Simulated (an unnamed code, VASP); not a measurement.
One calculation of Hf8O15, two programs

```xyz
23
Lattice="-3.6048 3.6048 5.2647 3.6048 -3.6048 5.2647 3.6048 3.6048 -5.2647" Properties=species:S:1:pos:R:3 pbc="T T T"
Hf    1.5507    1.6819   -2.4992
Hf    1.7038   -2.0454    2.4468
Hf   -1.8656    1.5644    2.4327
Hf    1.5458    1.7185    2.7967
Hf   -0.1970   -0.0414   -0.2009
Hf    3.4889   -0.2341    0.1675
Hf   -0.1194    3.4849    0.0772
Hf   -0.2579   -0.1240    5.0889
O     3.6549    2.4008   -1.9793
O     3.3052   -1.7629    3.8460
O    -0.3177    1.8703    3.8715
O     1.5205    3.6387   -1.2775
O     1.7563    0.5922    4.6107
O    -1.7796    4.2719    4.6038
O     1.5661    3.6026    4.0239
O     2.3979    0.0694    1.9523
O     5.4108   -0.2897    1.3688
O     1.8131    3.3079    1.3992
O     2.4346    0.0593    7.2178
O    -0.0450    1.5479    1.2127
O     4.1783    1.8666    0.7169
O     0.6313    5.4750    0.5931
O    -0.0208    1.5328    6.4795
```

Alike in both runs: functional PBE; k mesh 1 × 1 × 1; occupations fermi-dirac, width 0.01 eV; no spin polarisation.

The unnamed code relaxed the structure, and its values are those at the end. VASP's run is a single point on that final structure, the one shown.

|  | VASP | unnamed code |
| --- | --- | --- |
| version | VASP 6.6.1 | unnamed code |
| potentials or method | VASP PAW PBE potentials, release 64 (Hf_pv, O), cutoff 520 eV | plane-wave PAW DFT |
| valence electrons in the cell | 170 | 298 |

|  | VASP | unnamed code | unnamed code less VASP |
| --- | --- | --- | --- |
| rms of the force components (eV/Å) | 0.037 | 0.007 | -0.0303 |

VASP's potentials hold 170 valence electrons a cell and the unnamed code's 298, so a difference there can come from the potentials and not from the codes.

Spin-orbit coupling is off throughout.

Run times:

- unnamed code: 9.5 s of wall time on 1 NVIDIA H100 GPU, with 2 threads of an AMD EPYC 7R13 (Zen 3).

Each time is that of a single run on a shared host, so it is rough. The unnamed code's time covers its whole relaxation, of 14 steps. The unnamed code was a development build. These times show the scale of the cost.
